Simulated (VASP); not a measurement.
# H11C20Cl in VASP: relaxation of the atoms with PBEsol

Aim: the relaxation of the atoms of H11C20Cl with PBEsol.

Program: VASP 6.6.1. These are calculated values, not measurements. Logs are shortened: lines on timing, memory, paths and dates and some standing lists are left out, and cuts for length are marked.

**1. The cell of the first run**

The cell holds a slab with vacuum, 32 atoms: a = 5.049 Å, b = 5.049 Å, c = 16.136 Å, α = 90.00°, β = 90.00°, γ = 90.00°.

**2. Relaxation of the atoms, PBEsol**

File INCAR:

```
SYSTEM = H11C20Cl
  PREC = Accurate
  ENCUT = 520
  EDIFF = 1E-6
  ISMEAR = -1
  SIGMA = 0.02
  LREAL = Auto
  LASPH = .True.
  NELM = 60
  ALGO = Normal
  ISIF = 2
  LWAVE = .False.
  LCHARG = .False.
  GGA = PS
  IBRION = 2
  NSW = 80
  EDIFFG = -0.03
```

File KPOINTS:

```
regular mesh
0
Gamma
  2 2 1
  0 0 0
```

File POSCAR:

```
H11C20Cl
1.0
    5.0487420000      0.0000000000      0.0000000000
    0.0000000000      5.0487420000      0.0000000000
    0.0000000000      0.0000000000     16.1355610000
H C Cl
11 20 1
Selective dynamics
Direct
    0.4277868800      0.0000000000      0.0619749100  F F F
    0.0722131600      0.0000000000      0.0619749100  F F F
    0.9277869200      0.0000000000      0.0619749100  F F F
    0.5722132000      0.0000000000      0.0619749100  F F F
    0.4277868800      0.5000000400      0.0619749100  F F F
    0.0722131600      0.5000000400      0.0619749100  F F F
    0.9277869200      0.5000000400      0.0619749100  F F F
    0.5722132000      0.5000000400      0.0619749100  F F F
    0.7500000600      0.0208818000      0.3802508400  T T T
    0.2500000200      0.4791182400      0.3802508400  T T T
    0.7500000600      0.4791182400      0.3802508400  T T T
    0.2500000200      0.0000000000      0.1013103900  F F F
    0.7500000600      0.0000000000      0.1013103900  F F F
    0.2500000200      0.5000000400      0.1013103900  F F F
    0.7500000600      0.5000000400      0.1013103900  F F F
    0.2500000200      0.2500000200      0.1566230000  F F F
    0.7500000600      0.2500000200      0.1566230000  F F F
    0.2500000200      0.7500000600      0.1566230000  F F F
    0.7500000600      0.7500000600      0.1566230000  F F F
    0.0000000000      0.2500000200      0.2119356100  T T T
    0.5000000400      0.2500000200      0.2119356100  T T T
    0.0000000000      0.7500000600      0.2119356100  T T T
    0.5000000400      0.7500000600      0.2119356100  T T T
    0.0000000000      0.0000000000      0.2672482200  T T T
    0.5000000400      0.0000000000      0.2672482200  T T T
    0.0000000000      0.5000000400      0.2672482200  T T T
    0.5000000400      0.5000000400      0.2672482200  T T T
    0.2500000200      0.0969069000      0.3163633400  T T T
    0.7500000600      0.0969069000      0.3163633400  T T T
    0.2500000200      0.4030931400      0.3163633400  T T T
    0.7500000600      0.4030931400      0.3163633400  T T T
    1.0580879800      0.2958760800      0.4056605600  T T T
```

Potentials or basis: VASP PAW PBE potentials, release 64 (H, C, Cl).

Run with:

```sh
cat potpaw_PBE.64/H/POTCAR potpaw_PBE.64/C/POTCAR potpaw_PBE.64/Cl/POTCAR > POTCAR
mpirun -np 1 vasp_std > vasp.out
```

OUTCAR:

```text
SYSTEM = H11C20Cl
   PREC = Accurate
   ENCUT = 520
   EDIFF = 1E-6
   ISMEAR = -1
   LREAL = Auto
   LASPH = .True.
   NELM = 60
   ISIF = 2
   GGA = PS
   IBRION = 2
   NSW = 80
   EDIFFG = -0.03

 ion  position               nearest neighbor table
   1  0.428  0.000  0.062-   4 0.73  12 1.10
   2  0.072  0.000  0.062-   3 0.73  12 1.10
   3  0.928  0.000  0.062-   2 0.73  13 1.10
   4  0.572  0.000  0.062-   1 0.73  13 1.10
   5  0.428  0.500  0.062-   8 0.73  14 1.10
   6  0.072  0.500  0.062-   7 0.73  14 1.10
   7  0.928  0.500  0.062-   6 0.73  15 1.10
   8  0.572  0.500  0.062-   5 0.73  15 1.10
   9  0.750  0.021  0.380-  29 1.10
  10  0.250  0.479  0.380-  30 1.10  32 1.40
  11  0.750  0.479  0.380-  31 1.10
  12  0.250  0.000  0.101-   1 1.10   2 1.10  18 1.55  16 1.55
  13  0.750  0.000  0.101-   4 1.10   3 1.10  19 1.55  17 1.55
  14  0.250  0.500  0.101-   5 1.10   6 1.10  18 1.55  16 1.55
  15  0.750  0.500  0.101-   8 1.10   7 1.10  19 1.55  17 1.55
  16  0.250  0.250  0.157-  20 1.55  21 1.55  12 1.55  14 1.55
  17  0.750  0.250  0.157-  20 1.55  21 1.55  13 1.55  15 1.55
[... 9 lines left out ...]
  27  0.500  0.500  0.267-  23 1.55  21 1.55  31 1.57  30 1.57
  28  0.250  0.097  0.316-  30 1.55  25 1.57  24 1.57  32 2.01
  29  0.750  0.097  0.316-   9 1.10  31 1.55  24 1.57  25 1.57  32 2.35
  30  0.250  0.403  0.316-  10 1.10  28 1.55  27 1.57  26 1.57  32 1.82
  31  0.750  0.403  0.316-  11 1.10  29 1.55  26 1.57  27 1.57  32 2.19
  32  0.058  0.296  0.406-  10 1.40  30 1.82  28 2.01  31 2.19  29 2.35

  LATTYP: Found a simple tetragonal cell.
 ALAT       =     5.0487420000
 C/A-ratio  =     3.1959567354

  Lattice vectors:

 A1 = (   5.0487420000,   0.0000000000,   0.0000000000)
 A2 = (   0.0000000000,   5.0487420000,   0.0000000000)
 A3 = (   0.0000000000,   0.0000000000,  16.1355610000)

Analysis of symmetry for initial positions (statically):
=====================================================================
 Subroutine PRICEL returns:
 Original cell was already a primitive cell.

 Routine SETGRP: Setting up the symmetry group for a
 simple tetragonal supercell.

 Subroutine GETGRP returns: Found  1 space group operations
 (whereof  1 operations were pure point group operations)
 out of a pool of 16 trial point group operations.

The static configuration has the point symmetry C_1 .

Analysis of symmetry for dynamics (positions and initial velocities):
=====================================================================
 Subroutine PRICEL returns:
 Original cell was already a primitive cell.

 Routine SETGRP: Setting up the symmetry group for a
 simple tetragonal supercell.

 Subroutine GETGRP returns: Found  1 space group operations
 (whereof  1 operations were pure point group operations)
 out of a pool of 16 trial point group operations.

The dynamic configuration has the point symmetry C_1 .

Analysis of constrained symmetry for selective dynamics:
=====================================================================
 Subroutine PRICEL returns:
 Original cell was already a primitive cell.

 Routine SETGRP: Setting up the symmetry group for a
 simple tetragonal supercell.

 Subroutine GETGRP returns: Found  1 space group operations
 (whereof  1 operations were pure point group operations)
 out of a pool of 16 trial point group operations.

The constrained configuration has the point symmetry C_1 .

 Subroutine INISYM returns: Found  1 space group operations
 (whereof  1 operations are pure point group operations),
 and found     1 'primitive' translations

----------------------------------------------------------------------------------------

                                     Primitive cell

  volume of cell :     411.2922

  direct lattice vectors                    reciprocal lattice vectors
     5.048742000  0.000000000  0.000000000     0.198069143  0.000000000  0.000000000
     0.000000000  5.048742000  0.000000000     0.000000000  0.198069143  0.000000000
     0.000000000  0.000000000 16.135561000     0.000000000  0.000000000  0.061974914

  length of vectors
     5.048742000  5.048742000 16.135561000     0.198069143  0.198069143  0.061974914
[... 82 lines left out ...]
     0.000000000  0.099034571  0.000000000     0.000000000  0.500000000  0.000000000
     0.000000000  0.000000000  0.061974914     0.000000000  0.000000000  1.000000000

  Length of vectors
     0.099034571  0.099034571  0.061974914

  Shift w.r.t. Gamma in fractional coordinates (k-lattice)
     0.000000000  0.000000000  0.000000000

 Subroutine IBZKPT returns following result:
 ===========================================

 Found      4 irreducible k-points:

 Following reciprocal coordinates:
            Coordinates               Weight
  0.000000  0.000000  0.000000      1.000000
  0.500000  0.000000  0.000000      1.000000
  0.000000  0.500000  0.000000      1.000000
  0.500000  0.500000  0.000000      1.000000
   k-points           NKPTS =      4   k-points in BZ     NKDIM =      4   number of bands    NBANDS=     66
   number of dos      NEDOS =    301   number of ions     NIONS =     32
   total plane-waves  NPLWV = 192000
   dimension x,y,z NGX =    40 NGY =   40 NGZ =  120
   dimension x,y,z NGXF=    80 NGYF=   80 NGZF=  240
   ions per type =              11  20   1
   NGX,Y,Z   is equivalent  to a cutoff of  13.17, 13.17, 12.36 a.u.
   NGXF,Y,Z  is equivalent  to a cutoff of  26.34, 26.34, 24.73 a.u.
 SYSTEM =  H11C20Cl
   PREC   = accura    normal or accurate (medium, high low for compatibility)
   ISTART =      0    job   : 0-new  1-cont  2-samecut
   ICHARG =      2    charge: 1-file 2-atom 10-const
   ISPIN  =      1    spin polarized calculation?
   LNONCOLLINEAR =      F non collinear calculations
   LSORBIT =      F    spin-orbit coupling
   LASPH  =      T    aspherical Exc in radial PAW
   ENCUT  =  520.0 eV  38.22 Ry    6.18 a.u.   9.39  9.39 30.00*2*pi/ulx,y,z
   NELM   =     60;   NELMIN=  2; NELMDL= -5     # of ELM steps
   EDIFF  = 0.1E-05   stopping-criterion for ELM
   LREAL  =      T    real-space projection
   EDIFFG = -.3E-01   stopping-criterion for IOM
   NSW    =     80    number of steps for IOM
   IBRION =      2    ionic relax: 0-MD 1-quasi-New 2-CG
   NFREE  =      1    steps in history (QN), initial steepest desc. (CG)
   ISIF   =      2    stress and relaxation
   ISYM   =      2    0-nonsym 1-usesym 2-fastsym
   POTIM  = 0.5000    time-step for ionic-motion
   TEBEG  =    0.0;   TEEND  =   0.0 temperature during run
   PSTRESS=    0.0 pullay stress
   NELECT =      98.0000    total number of electrons
   NUPDOWN=      -1.0000    fix difference up-down
   EMIN   =  10.00;   EMAX   =-10.00  energy-range for DOS
   EFERMI =   0.00;   METHOD = LEGACY
   ISMEAR =    -1;   SIGMA  =   0.02  broadening in eV -4-tet -1-fermi 0-gaus
   EFERMI_NEDOS =   21; number of points for ismear=-14 and -15
   IALGO  =     38    algorithm
   IMIX   =      4    mixing-type and parameters
     AMIX     =   0.40;   BMIX     =  1.00
     AMIX_MAG =   1.60;   BMIX_MAG =  1.00
  volume/ion in A,a.u.               =      12.85        86.74
  Fermi-wavevector in a.u.,A,eV,Ry     =   1.014924  1.917928 14.014954  1.030070
  Thomas-Fermi vector in A             =   2.148180
   LORBIT       =      0    0 simple, 1 ext, 2 COOP (PROOUT), +10 PAW based schemes
   GGA     = PS    functional components
   LHFCALC =     F    Hartree Fock is set to
   AEXX    =    0.0000 exact exchange contribution
   IVDW    =     0    specifies the selected vdW correction
   LEPSILON=     F    determine dielectric tensor
   LRPA    =     F    only Hartree local field effects (RPA)
 conjugate gradient relaxation of ions
 non-spin polarized calculation
  energy-cutoff  :      520.00
  volume of cell :      411.29
 maximum number of plane-waves:     11082
 NGX is ok and might be reduce to    40

--------------------------------------- Ionic step        1  -------------------------------------------

 number of electron      98.0000010 magnetization

 Free energy of the ion-electron system (eV)
  ---------------------------------------------------
  ext. energy  EPLUGINS =         0.00000000
  ---------------------------------------------------
  free energy    TOTEN  =      -207.13597806 eV

  energy without entropy =     -207.12491125  energy(sigma->0) =     -207.13044465

------------------------ aborting loop because EDIFF is reached ----------------------------------------

  FORCE on cell =-STRESS in cart. coord.  units (eV):
  Direction    XX          YY          ZZ          XY          YZ          ZX
  --------------------------------------------------------------------------------------
  -------------------------------------------------------------------------------------
  Total       87.7688649     -6.0516587     15.8816793      4.8377418     -7.5437679     -1.6011789
  in kB      341.9012108    -23.5740709     61.8666470     18.8452906    -29.3865412     -6.2373484
  external PRESSURE =     126.7312623 kB  Pullay stress =       0.0000000 kB
[... 179 lines left out ...]
  FREE ENERGIE OF THE ION-ELECTRON SYSTEM (eV)
  ---------------------------------------------------
  free  energy   TOTEN  =      -212.9485454399 eV

  energy  without entropy=     -212.9473541567  energy(sigma->0) =     -212.94794980

[... ionic steps 4 to 43 ...]

--------------------------------------- Ionic step       44  -------------------------------------------

 number of electron      98.0000010 magnetization

------------------------ aborting loop because EDIFF is reached ----------------------------------------
[... 127 lines left out ...]
--------------------------------------- Ionic step       46  -------------------------------------------

 number of electron      98.0000009 magnetization

 Free energy of the ion-electron system (eV)
  ---------------------------------------------------
  ext. energy  EPLUGINS =         0.00000000
  ---------------------------------------------------
  free energy    TOTEN  =      -218.29406545 eV

  energy without entropy =     -218.29406545  energy(sigma->0) =     -218.29406545

 E-fermi :   1.7153     XC(G=0):  -5.8419

 val. band max:        1.2259226900   @ k =   0.0000   0.5000   0.0000
 cond. band min:       3.4455179154   @ k =   0.0000   0.0000   0.0000
 fundamental gap:      2.2195952253
 Fermi energy:         1.7153098339

 k-point     1 :       0.0000    0.0000    0.0000
  band No.  band energies     occupation
      1     -20.0668      2.00000
      2     -17.9167      2.00000
      3     -16.2788      2.00000
      4     -15.8153      2.00000
      5     -15.4094      2.00000
      6     -15.3687      2.00000
[... 245 lines left out ...]
     60       6.9072      0.00000
     61       6.9324      0.00000
 [bands above 61 left out]

------------------------ aborting loop because EDIFF is reached ----------------------------------------

  FORCE on cell =-STRESS in cart. coord.  units (eV):
  Direction    XX          YY          ZZ          XY          YZ          ZX
  --------------------------------------------------------------------------------------
  -------------------------------------------------------------------------------------
  Total       68.7169433     -9.3056890     -5.4419731     -0.0417007     -0.2007957     -0.0611931
  in kB      267.6849716    -36.2500568    -21.1990571     -0.1624440     -0.7821942     -0.2383760
  external PRESSURE =      70.0786192 kB  Pullay stress =       0.0000000 kB
[... 47 lines left out ...]
  FREE ENERGIE OF THE ION-ELECTRON SYSTEM (eV)
  ---------------------------------------------------
  free  energy   TOTEN  =      -218.2940654480 eV

  energy  without entropy=     -218.2940654480  energy(sigma->0) =     -218.29406545

 reached required accuracy - stopping structural energy minimisation
```

Run time: 87 min. Hardware: 1 thread of Intel Xeon Platinum 8259CL at 2.50GHz (Skylake/Cascade Lake), shared host; peak memory 0.53 GiB.

Results:

- Free energy: -218.2941 eV
- Energy gained by relaxing: 348.7 meV/atom
- Ionic steps: 46
- Band gap on the k mesh: 2.22 eV (least direct gap 2.27 eV)

The path:
```tsv
step	energy change (eV)	largest force on free atoms (eV/Å)	pressure (GPa)
1	0.0000	15.7529	12.67
3	-5.8126	6.9701	10.34
5	-7.6267	3.2296	9.12
7	-8.2966	2.0131	8.47
9	-8.6079	1.6012	8.39
11	-8.9106	1.6507	7.42
13	-9.2117	1.9945	6.01
15	-9.5726	2.3638	5.03
17	-9.9390	2.5792	4.29
19	-10.3080	2.3981	3.89
21	-10.6232	1.5130	4.18
23	-10.8040	1.0122	5.08
25	-10.9658	1.1602	6.14
27	-11.0533	0.8030	6.69
29	-11.1043	0.4701	7.17
31	-11.1312	0.2762	7.41
33	-11.1417	0.2753	7.43
35	-11.1489	0.2437	7.36
37	-11.1535	0.2347	7.25
39	-11.1557	0.0966	7.16
41	-11.1569	0.0921	7.08
43	-11.1575	0.0922	7.05
45	-11.1579	0.0479	7.02
46	-11.1581	0.0286	7.01
```

Final structure:
```cif
data_structure
_symmetry_space_group_name_H-M 'P 1'
_symmetry_Int_Tables_number 1
_cell_length_a 5.0487
_cell_length_b 5.0487
_cell_length_c 16.1356
_cell_angle_alpha 90.000
_cell_angle_beta 90.000
_cell_angle_gamma 90.000
_cell_volume 411.29
loop_
_atom_site_label
_atom_site_type_symbol
_atom_site_fract_x
_atom_site_fract_y
_atom_site_fract_z
_atom_site_occupancy
H1 H 0.42779 0.00000 0.06197 1
H2 H 0.07221 0.00000 0.06197 1
H3 H 0.92779 0.00000 0.06197 1
H4 H 0.57221 0.00000 0.06197 1
H5 H 0.42779 0.50000 0.06197 1
H6 H 0.07221 0.50000 0.06197 1
H7 H 0.92779 0.50000 0.06197 1
H8 H 0.57221 0.50000 0.06197 1
H9 H 0.75046 0.00667 0.38068 1
H10 H 0.25103 0.49301 0.38046 1
H11 H 0.75034 0.49766 0.38081 1
C1 C 0.25000 0.00000 0.10131 1
C2 C 0.75000 0.00000 0.10131 1
C3 C 0.25000 0.50000 0.10131 1
C4 C 0.75000 0.50000 0.10131 1
C5 C 0.25000 0.25000 0.15662 1
C6 C 0.75000 0.25000 0.15662 1
C7 C 0.25000 0.75000 0.15662 1
C8 C 0.75000 0.75000 0.15662 1
C9 C 0.00048 0.25067 0.20757 1
C10 C 0.49963 0.25064 0.20757 1
C11 C 0.00015 0.75012 0.21594 1
C12 C 0.49995 0.75010 0.21597 1
C13 C 0.99911 0.01661 0.26780 1
C14 C 0.50100 0.01646 0.26788 1
C15 C 0.00000 0.48434 0.26752 1
C16 C 0.50033 0.48424 0.26750 1
C17 C 0.24997 0.09287 0.31727 1
C18 C 0.75012 0.09050 0.31776 1
C19 C 0.25026 0.41329 0.31713 1
C20 C 0.75018 0.41255 0.31779 1
Cl1 Cl 0.24904 0.97414 0.42250 1
```

Caveat: the k points lie up to 0.62 Å⁻¹ apart; there is no dipole correction, which matters where the two faces differ; the PAW data sets were made with another functional, which shifts forces and pressure a little.
